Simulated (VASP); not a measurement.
# SbAu3S3 in VASP: notebook

SbAu3S3 is run at these levels: PBE; tasks: single point.

Everything below comes from runs of VASP 6.6.1. Logs are shortened: lines on timing, memory, paths and dates and some standing lists are left out, and cuts for length are marked.

## 1. The cell of the first run

The typed cell holds 7 atoms: a = 3.664 Å, b = 3.665 Å, c = 11.155 Å, α = 90.00°, β = 90.00°, γ = 90.00°.

The cell was generated, and may not be a known phase.

## 2. Single point, PBE

INCAR reads:

```
PREC = Accurate
ENCUT = 500
EDIFF = 1E-6
ISMEAR = 0
SIGMA = 0.15
LREAL = F
LASPH = T
NELM = 120
ALGO = Normal
ISIF = 2
LWAVE = F
LCHARG = T
GGA = PE
LELF = T
LVHAR = T
NBANDS = 37
GGA_COMPAT = F
```

KPOINTS reads:

```
Automatic mesh
0
Gamma
  3 3 2
```

POSCAR reads:

```
SbAu3S3
1.0
    3.6640775793      0.0000000000      0.0000000000
    0.0000000000      3.6652912348      0.0000000000
    0.0000000000      0.0000000000     11.1551648855
Sb S Au
1 3 3
Direct
    0.0000000000      0.0000000000      0.5000000000
    0.0000000000      0.0000000000      0.0000000000
    0.5000000000      0.5000000000      0.2197045190
    0.5000000000      0.5000000000      0.7802954810
    0.5000000000      0.5000000000      0.0000000000
    0.0000000000      0.0000000000      0.2511494187
    0.0000000000      0.0000000000      0.7488505813
```

Potentials or basis: VASP PAW PBE potentials, release 64 (Sb, S, Au).

Started as:

```
cat potpaw_PBE.64/Sb/POTCAR potpaw_PBE.64/S/POTCAR potpaw_PBE.64/Au/POTCAR > POTCAR
mpirun -np 1 vasp_std > vasp.out
```

OUTCAR:

```text
PREC = Accurate
   ENCUT = 500
   EDIFF = 1E-6
   ISMEAR = 0
   LREAL = F
   LASPH = T
   NELM = 120
   ISIF = 2
   GGA = PE

 ion  position               nearest neighbor table
   1  0.000  0.000  0.500-   6 2.78   7 2.78
   2  0.000  0.000  0.000-   5 2.59   5 2.59   5 2.59   5 2.59   7 2.80   6 2.80
   3  0.500  0.500  0.220-   5 2.45   6 2.61   6 2.61   6 2.61   6 2.61
   4  0.500  0.500  0.780-   5 2.45   7 2.61   7 2.61   7 2.61   7 2.61
   5  0.500  0.500  0.000-   3 2.45   4 2.45   2 2.59   2 2.59   2 2.59   2 2.59
   6  0.000  0.000  0.251-   3 2.61   3 2.61   3 2.61   3 2.61   1 2.78   2 2.80
   7  0.000  0.000  0.749-   4 2.61   4 2.61   4 2.61   4 2.61   1 2.78   2 2.80

  LATTYP: Found a simple orthorhombic cell.
 ALAT       =     3.6640775793
 B/A-ratio  =     1.0003312308
 C/A-ratio  =     3.0444674394

  Lattice vectors:

 A1 = (   3.6640775793,   0.0000000000,   0.0000000000)
 A2 = (   0.0000000000,   3.6652912348,   0.0000000000)
 A3 = (   0.0000000000,   0.0000000000,  11.1551648855)

Analysis of symmetry for initial positions (statically):
=====================================================================
 Subroutine PRICEL returns:
 Original cell was already a primitive cell.

 Routine SETGRP: Setting up the symmetry group for a
 simple orthorhombic supercell.

 Subroutine GETGRP returns: Found  8 space group operations
 (whereof  8 operations were pure point group operations)
 out of a pool of  8 trial point group operations.

The static configuration has the point symmetry D_2h.

Analysis of symmetry for dynamics (positions and initial velocities):
=====================================================================
 Subroutine PRICEL returns:
 Original cell was already a primitive cell.

 Routine SETGRP: Setting up the symmetry group for a
 simple orthorhombic supercell.

 Subroutine GETGRP returns: Found  8 space group operations
 (whereof  8 operations were pure point group operations)
 out of a pool of  8 trial point group operations.

The dynamic configuration has the point symmetry D_2h.

 Subroutine INISYM returns: Found  8 space group operations
 (whereof  8 operations are pure point group operations),
 and found     1 'primitive' translations

----------------------------------------------------------------------------------------

                                     Primitive cell
[... 86 lines left out ...]
   EDIFFG = 0.1E-04   stopping-criterion for IOM
   NSW    =      0    number of steps for IOM
   IBRION =     -1    ionic relax: 0-MD 1-quasi-New 2-CG
   NFREE  =      0    steps in history (QN), initial steepest desc. (CG)
   ISIF   =      2    stress and relaxation
   ISYM   =      2    0-nonsym 1-usesym 2-fastsym
   POTIM  = 0.5000    time-step for ionic-motion
   TEBEG  =    0.0;   TEEND  =   0.0 temperature during run
   PSTRESS=    0.0 pullay stress
   NELECT =      56.0000    total number of electrons
   NUPDOWN=      -1.0000    fix difference up-down
   EMIN   =  10.00;   EMAX   =-10.00  energy-range for DOS
   EFERMI =   0.00;   METHOD = LEGACY
   ISMEAR =     0;   SIGMA  =   0.15  broadening in eV -4-tet -1-fermi 0-gaus
   EFERMI_NEDOS =   21; number of points for ismear=-14 and -15
   IALGO  =     38    algorithm
   IMIX   =      4    mixing-type and parameters
     AMIX     =   0.40;   BMIX     =  1.00
     AMIX_MAG =   1.60;   BMIX_MAG =  1.00
  volume/ion in A,a.u.               =      21.40       144.43
  Fermi-wavevector in a.u.,A,eV,Ry     =   1.179291  2.228538 18.922005  1.390728
  Thomas-Fermi vector in A             =   2.315605
   LORBIT       =      0    0 simple, 1 ext, 2 COOP (PROOUT), +10 PAW based schemes
   GGA     = PE    functional components
   LHFCALC =     F    Hartree Fock is set to
   AEXX    =    0.0000 exact exchange contribution
   IVDW    =     0    specifies the selected vdW correction
   LEPSILON=     F    determine dielectric tensor
   LRPA    =     F    only Hartree local field effects (RPA)
 non-spin polarized calculation
 Gauss-broadening in eV      SIGMA  =   0.15
  energy-cutoff  :      500.00
  volume of cell :      149.81
 maximum number of plane-waves:      3825
 NGX is ok and might be reduce to    28
   NGX = 13   NGY = 13   NGZ = 41

 number of electron      56.0000014 magnetization

 Free energy of the ion-electron system (eV)
  ---------------------------------------------------
  ext. energy  EPLUGINS =         0.00000000
  ---------------------------------------------------
  free energy    TOTEN  =       -24.23072914 eV

  energy without entropy =      -24.17853710  energy(sigma->0) =      -24.20463312

 E-fermi :   6.2851     XC(G=0): -10.4561

 val. band max:        6.2325702040   @ k =   0.3333   0.3333   0.5000
 cond. band min:       6.4345801660   @ k =   0.3333   0.3333   0.0000
 fundamental gap:      0.2020099619
 Fermi energy:         6.2850943011

 k-point     1 :       0.0000    0.0000    0.0000
  band No.  band energies     occupation
      1      -8.3967      2.00000
      2      -7.7812      2.00000
      3      -7.1819      2.00000
      4      -3.0313      2.00000
      5      -0.1845      2.00000
      6       0.4154      2.00000
[... 309 lines left out ...]
     36      12.9227      0.00000
     37      13.1403      0.00000

------------------------ aborting loop because EDIFF is reached ----------------------------------------

  FORCE on cell =-STRESS in cart. coord.  units (eV):
  Direction    XX          YY          ZZ          XY          YZ          ZX
  --------------------------------------------------------------------------------------
  -------------------------------------------------------------------------------------
  Total       -0.1162657     -0.1246537     -0.2695766     -0.0000000      0.0000000      0.0000000
  in kB       -1.2434062     -1.3331115     -2.8829938     -0.0000000      0.0000000      0.0000000
  external PRESSURE =      -1.8198371 kB  Pullay stress =       0.0000000 kB

 VOLUME and BASIS-vectors are now :
 -----------------------------------------------------------------------------
  energy-cutoff  :      500.00
  volume of cell :      149.81
      direct lattice vectors                 reciprocal lattice vectors
     3.664077579  0.000000000  0.000000000     0.272919986  0.000000000  0.000000000
     0.000000000  3.665291235  0.000000000     0.000000000  0.272829616  0.000000000
     0.000000000  0.000000000 11.155164885     0.000000000  0.000000000  0.089644574

 POSITION                                       TOTAL-FORCE (eV/Angst)
 -----------------------------------------------------------------------------------
      0.00000      0.00000      5.57758         0.000000      0.000000     -0.000000
      0.00000      0.00000      0.00000         0.000000      0.000000     -0.000000
      1.83204      1.83265      2.45084         0.000000      0.000000      0.003283
      1.83204      1.83265      8.70432         0.000000     -0.000000     -0.003283
      1.83204      1.83265      0.00000         0.000000      0.000000     -0.000000
      0.00000      0.00000      2.80161         0.000000      0.000000     -0.024820
      0.00000      0.00000      8.35355         0.000000     -0.000000      0.024820
 -----------------------------------------------------------------------------------
    total drift:                                0.000000      0.000000     -0.000000

  FREE ENERGIE OF THE ION-ELECTRON SYSTEM (eV)
  ---------------------------------------------------
  free  energy   TOTEN  =       -24.2307291406 eV

  energy  without entropy=      -24.1785370982  energy(sigma->0) =      -24.20463312
```

OSZICAR:

```text
N       E                     dE             d eps       ncg     rms          rms(c)
DAV:   1     0.319283663477E+03    0.31928E+03   -0.25000E+04   592   0.131E+03
DAV:   2    -0.824519927866E+01   -0.32753E+03   -0.31606E+03   693   0.261E+02
DAV:   3    -0.267465307739E+02   -0.18501E+02   -0.18068E+02   712   0.602E+01
DAV:   4    -0.270944339431E+02   -0.34790E+00   -0.34717E+00   675   0.915E+00
DAV:   5    -0.271020036218E+02   -0.75697E-02   -0.75685E-02   707   0.137E+00    0.222E+01
DAV:   6    -0.249661486935E+02    0.21359E+01   -0.25377E+01   662   0.282E+01    0.232E+01
DAV:   7    -0.243869454199E+02    0.57920E+00   -0.73312E+00   689   0.122E+01    0.117E+01
DAV:   8    -0.244524010011E+02   -0.65456E-01   -0.33333E+00   711   0.616E+00    0.679E+00
DAV:   9    -0.242613140055E+02    0.19109E+00   -0.20247E+00   690   0.496E+00    0.185E+00
DAV:  10    -0.242312834348E+02    0.30031E-01   -0.21167E-01   637   0.240E+00    0.567E-01
DAV:  11    -0.242309951135E+02    0.28832E-03   -0.15227E-02   688   0.707E-01    0.326E-01
DAV:  12    -0.242307925655E+02    0.20255E-03   -0.97597E-04   692   0.160E-01    0.210E-01
DAV:  13    -0.242307319424E+02    0.60623E-04   -0.11640E-03   688   0.203E-01    0.600E-02
DAV:  14    -0.242307275513E+02    0.43911E-05   -0.12489E-04   672   0.709E-02    0.241E-02
DAV:  15    -0.242307287949E+02   -0.12436E-05   -0.13321E-05   680   0.208E-02    0.113E-02
DAV:  16    -0.242307291406E+02   -0.34569E-06   -0.20148E-06   406   0.698E-03
   1 F= -.24230729E+02 E0= -.24204633E+02  d E =-.521920E-01
```

stdout:

```text
POSCAR found type information on POSCAR SbS Au
 POSCAR found :  3 types and       7 ions
 scaLAPACK will be used
 LDA part: xc-table for (Slater+PW92), standard interpolation
 POSCAR, INCAR and KPOINTS ok, starting setup
 FFT: planning ... GRIDC
 FFT: planning ... GRID_SOFT
 FFT: planning ... GRID
 WAVECAR not read
 entering main loop
```

Wall time 60 s (1 thread of Intel Xeon (Emerald Rapids), shared host); peak memory 0.25 GiB.

What came out:

* Free energy: -24.2307 eV
* Pressure: -0.2 GPa
* Largest force: 0.025 eV/Å
* Band gap on the k mesh: zero (bands 28 and 29 overlap by 1.34 eV)

Forces on the atoms (eV/Å):
```
Sb   0.000  0.000  0.000
S    0.000  0.000  0.000
S    0.000  0.000  0.003
S    0.000  0.000 -0.003
Au   0.000  0.000  0.000
Au   0.000  0.000 -0.025
Au   0.000  0.000  0.025
```

Caveat: the k points lie up to 0.57 Å⁻¹ apart, too coarse for converged energies and pressures of a metal; spin-orbit coupling is left out, which moves the levels of the heavy elements.

## 3. Single point, PBE

This run uses another cell than the first one, of 25.14 Å³/atom.

INCAR reads:

```
SYSTEM = SbAu3S3
ALGO = Normal
EDIFF = 1E-6
ENCUT = 500
GGA = PE
GGA_COMPAT = .False.
ISIF = 2
ISMEAR = 0
LASPH = .True.
LCHARG = .False.
LREAL = .False.
LWAVE = .False.
NBANDS = 37
NELM = 120
PREC = Accurate
SIGMA = 0.15
```

KPOINTS reads:

```
k-points
0
Gamma
  3 3 2
  0 0 0
```

POSCAR reads:

```
SbAu3S3
1.0
    5.2094134196      0.0000000000      0.0000000000
    0.0000000000      5.2094134196      0.0000000000
    0.0000000000      0.0000000000      6.4848139008
Sb S Au
1 3 3
Direct
    0.0000000000      0.0000000000      0.5000000000
    0.5000000000      0.5000000000      0.8248932733
    0.5000000000      0.5000000000      0.1751067267
    0.5000000000      0.5000000000      0.5000000000
    0.0000000000      0.5000000000      0.0000000000
    0.5000000000      0.0000000000      0.0000000000
    0.0000000000      0.0000000000      0.0000000000
```

Potentials or basis: VASP PAW PBE potentials, release 64 (Sb, S, Au).

Started as:

```
cat potpaw_PBE.64/Sb/POTCAR potpaw_PBE.64/S/POTCAR potpaw_PBE.64/Au/POTCAR > POTCAR
mpirun -np 1 vasp_std > vasp.out
```

OUTCAR:

```text
SYSTEM = SbAu3S3
   EDIFF = 1E-6
   ENCUT = 500
   GGA = PE
   ISIF = 2
   ISMEAR = 0
   LASPH = .True.
   LREAL = .False.
   NELM = 120
   PREC = Accurate

 ion  position               nearest neighbor table
   1  0.000  0.000  0.500-   7 3.24   7 3.24
   2  0.500  0.500  0.825-   4 2.11   3 2.27   5 2.84   6 2.84   6 2.84   5 2.84
   3  0.500  0.500  0.175-   4 2.11   2 2.27   5 2.84   6 2.84   6 2.84   5 2.84
   4  0.500  0.500  0.500-   2 2.11   3 2.11
   5  0.000  0.500  0.000-   7 2.60   7 2.60   2 2.84   3 2.84   2 2.84   3 2.84
   6  0.500  0.000  0.000-   7 2.60   7 2.60   2 2.84   2 2.84   3 2.84   3 2.84
   7  0.000  0.000  0.000-   5 2.60   6 2.60   5 2.60   6 2.60   1 3.24   1 3.24
[... 430 lines left out ...]
  Total       -0.1213613     -0.1213613     -0.3544967      0.0000000     -0.0000000      0.0000000
  in kB       -1.1048810     -1.1048810     -3.2273612      0.0000000     -0.0000000      0.0000000
  external PRESSURE =      -1.8123744 kB  Pullay stress =       0.0000000 kB

 VOLUME and BASIS-vectors are now :
 -----------------------------------------------------------------------------
  energy-cutoff  :      500.00
  volume of cell :      175.98
      direct lattice vectors                 reciprocal lattice vectors
     5.209413420  0.000000000  0.000000000     0.191960192  0.000000000  0.000000000
     0.000000000  5.209413420  0.000000000     0.000000000  0.191960192  0.000000000
     0.000000000  0.000000000  6.484813901     0.000000000  0.000000000  0.154206430

 POSITION                                       TOTAL-FORCE (eV/Angst)
 -----------------------------------------------------------------------------------
      0.00000      0.00000      3.24241         0.000000     -0.000000      0.000000
      2.60471      2.60471      5.34928        -0.000000      0.000000     -0.045450
      2.60471      2.60471      1.13553        -0.000000      0.000000      0.045450
      2.60471      2.60471      3.24241         0.000000     -0.000000      0.000000
      0.00000      2.60471      0.00000         0.000000     -0.000000      0.000000
      2.60471      0.00000      0.00000         0.000000     -0.000000      0.000000
      0.00000      0.00000      0.00000         0.000000     -0.000000      0.000000
 -----------------------------------------------------------------------------------
    total drift:                                0.000000      0.000000     -0.000000

  FREE ENERGIE OF THE ION-ELECTRON SYSTEM (eV)
  ---------------------------------------------------
  free  energy   TOTEN  =       -21.5685732459 eV

  energy  without entropy=      -21.4998211477  energy(sigma->0) =      -21.53419720
```

OSZICAR:

```text
N       E                     dE             d eps       ncg     rms          rms(c)
DAV:   1     0.331800568255E+03    0.33180E+03   -0.24345E+04   444   0.129E+03
DAV:   2    -0.111281903926E+01   -0.33291E+03   -0.31968E+03   530   0.255E+02
DAV:   3    -0.224442071430E+02   -0.21331E+02   -0.20796E+02   536   0.630E+01
DAV:   4    -0.228707129132E+02   -0.42651E+00   -0.42458E+00   502   0.975E+00
DAV:   5    -0.228813244574E+02   -0.10612E-01   -0.10609E-01   558   0.158E+00    0.236E+01
DAV:   6    -0.217400301815E+02    0.11413E+01   -0.73973E+00   508   0.154E+01    0.159E+01
DAV:   7    -0.216092784030E+02    0.13075E+00   -0.13227E+00   505   0.522E+00    0.698E+00
DAV:   8    -0.216278850059E+02   -0.18607E-01   -0.10998E+00   480   0.189E+00    0.166E+00
DAV:   9    -0.215691472129E+02    0.58738E-01   -0.35156E-01   498   0.165E+00    0.579E-01
DAV:  10    -0.215686570052E+02    0.49021E-03   -0.90755E-03   474   0.471E-01    0.225E-01
DAV:  11    -0.215685585746E+02    0.98431E-04   -0.16570E-03   505   0.218E-01    0.136E-01
DAV:  12    -0.215685716275E+02   -0.13053E-04   -0.89752E-05   531   0.383E-02    0.545E-02
DAV:  13    -0.215685730466E+02   -0.14191E-05   -0.23043E-05   493   0.275E-02    0.222E-02
DAV:  14    -0.215685732459E+02   -0.19934E-06   -0.57275E-06   489   0.123E-02
   1 F= -.21568573E+02 E0= -.21534197E+02  d E =-.687521E-01
```

stdout:

```text
POSCAR found type information on POSCAR SbS Au
 POSCAR found :  3 types and       7 ions
 scaLAPACK will be used
 LDA part: xc-table for (Slater+PW92), standard interpolation
 POSCAR, INCAR and KPOINTS ok, starting setup
 FFT: planning ... GRIDC
 FFT: planning ... GRID_SOFT
 FFT: planning ... GRID
 WAVECAR not read
 entering main loop
```

It took 38 s on 1 thread of Intel Xeon 8481C, shared host; peak memory 0.27 GiB.

What came out:

```yaml
Free_energy: -21.5686 eV
Pressure: -0.2 GPa
Largest_force: 0.045 eV/Å
Band_gap_on_the_k_mesh: zero (bands 28 and 29 overlap by 1.61 eV)
```

Forces on the atoms (eV/Å):
```
Sb   0.000  0.000  0.000
S    0.000  0.000 -0.045
S    0.000  0.000  0.045
S    0.000  0.000  0.000
Au   0.000  0.000  0.000
Au   0.000  0.000  0.000
Au   0.000  0.000  0.000
```

Levels at points of the mesh, in eV from the Fermi level:
```
           k point  band 24  band 25  band 26  band 27  band 28  band 29  band 30  band 31  band 32  band 33
(0.00, 0.00, 0.00)    -1.80    -1.69    -1.63    -1.23    -0.36    -0.36     0.48     0.48     2.19     3.95
(0.00, 0.00, 0.50)    -1.79    -1.69     0.54     0.54     1.25     1.25     2.02     2.12     2.35     3.25
```

Caveat: the k points lie up to 0.48 Å⁻¹ apart, too coarse for converged energies and pressures of a metal; spin-orbit coupling is left out, which moves the levels of the heavy elements.

(Part 1 of 2 ends here.)

The gap in the log of VASP goes by the Fermi energy; the results here count the filled bands.